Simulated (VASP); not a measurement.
The system is LiBeS3.

```
CELL_PARAMETERS angstrom
4.65773 0.00000 0.00000
0.00000 4.65773 0.00000
0.00000 0.00000 4.17442
ATOMIC_POSITIONS crystal
Li 0.50000 0.50000 0.22139
Be 0.00000 0.00000 0.01179
S 0.00000 0.50000 0.10713
S 0.50000 0.00000 0.10713
S 0.00000 0.00000 0.51731
```

| Item | Value |
| --- | --- |
| Program | VASP 6.6.1 |
| Task | relaxation of cell and atoms |
| Functional | PBE |
| Potentials or basis | VASP PAW PBE potentials, release 64 (Li_sv, Be, S) |
| Cutoff | 600 eV |
| k mesh | 8 × 8 × 10 |
| Occupations | gaussian, width 0.1 eV |
| Spin | no spin polarisation |

At the start: pressure 0.1 GPa; volume 18.11 Å³/atom.

Problem. How do energy, volume and symmetry change on relaxing?

Solution. Over 33 steps the energy falls by 2.3 meV/atom and the volume is 17.86 Å³/atom (-1.4 %); space group P4mm (No. 99, to 0.1 Å) before and after.

The path:
| step | energy change (eV) | largest force (eV/Å) | pressure (GPa) | volume (Å³) |
| --- | --- | --- | --- | --- |
| 1 | 0.0000 | 0.0650 | 0.14 | 90.56 |
| 2 | -0.0005 | 0.0595 | 0.01 | 90.77 |
| 3 | -0.0006 | 0.0553 | -0.10 | 90.93 |
| 4 | -0.0010 | 0.0541 | -0.09 | 90.89 |
| 5 | -0.0020 | 0.0501 | -0.06 | 90.76 |
| 6 | -0.0034 | 0.0416 | -0.01 | 90.50 |
| 7 | -0.0036 | 0.0920 | 0.08 | 89.99 |
| 8 | -0.0040 | 0.0610 | 0.03 | 90.23 |
| 9 | -0.0043 | 0.0603 | 0.03 | 90.21 |
| 10 | -0.0051 | 0.0579 | 0.03 | 90.14 |
| 11 | -0.0065 | 0.0529 | 0.02 | 90.01 |
| 12 | -0.0084 | 0.0450 | 0.00 | 89.74 |
| 13 | -0.0081 | 0.0503 | -0.06 | 89.20 |
| 14 | -0.0089 | 0.0393 | -0.03 | 89.50 |
| 15 | -0.0095 | 0.0426 | 0.02 | 89.45 |
| 16 | -0.0100 | 0.0503 | 0.11 | 89.36 |
| 17 | -0.0103 | 0.0307 | -0.02 | 89.60 |
| 18 | -0.0104 | 0.0440 | -0.09 | 89.72 |
| 19 | -0.0107 | 0.0367 | -0.06 | 89.67 |
| 20 | -0.0111 | 0.0192 | 0.03 | 89.54 |
| 21 | -0.0111 | 0.0190 | 0.03 | 89.55 |
| 22 | -0.0111 | 0.0179 | -0.04 | 89.65 |
| 23 | -0.0111 | 0.0168 | -0.03 | 89.62 |
| 24 | -0.0112 | 0.0162 | -0.02 | 89.57 |
| 25 | -0.0113 | 0.0229 | 0.04 | 89.42 |
| 26 | -0.0113 | 0.0504 | 0.13 | 89.13 |
| 27 | -0.0114 | 0.0345 | 0.08 | 89.30 |
| 28 | -0.0114 | 0.0321 | 0.07 | 89.30 |
| 29 | -0.0115 | 0.0261 | 0.05 | 89.31 |
| 30 | -0.0116 | 0.0143 | 0.02 | 89.31 |
| 31 | -0.0116 | 0.0194 | -0.05 | 89.33 |
| 32 | -0.0116 | 0.0053 | -0.01 | 89.32 |
| 33 | -0.0116 | 0.0046 | -0.01 | 89.31 |

Final structure:
```
CELL_PARAMETERS angstrom
4.61263 0.00000 0.00000
0.00000 4.61263 0.00000
0.00000 0.00000 4.19760
ATOMIC_POSITIONS crystal
Li 0.50000 0.50000 0.27955
Be 0.00000 0.00000 0.99422
S 0.00000 0.50000 0.09400
S 0.50000 0.00000 0.09400
S 0.00000 0.00000 0.50299
```

Caveat: the cutoff is under 1.25 times the usual one of these potentials, so pressure, stress and relaxed cells hold a basis-set (Pulay) error; an odd number of electrons without spin polarisation forces a metal; a magnetic or distorted state may lie lower.

The PBE cell relaxation behind this (5 atoms in its input) needed 18 min of wall time on one MPI rank of AMD EPYC 9R45 (Zen 5). The command was `mpirun -np 1 vasp_std > vasp.out`. The host was shared, so the time is rough.
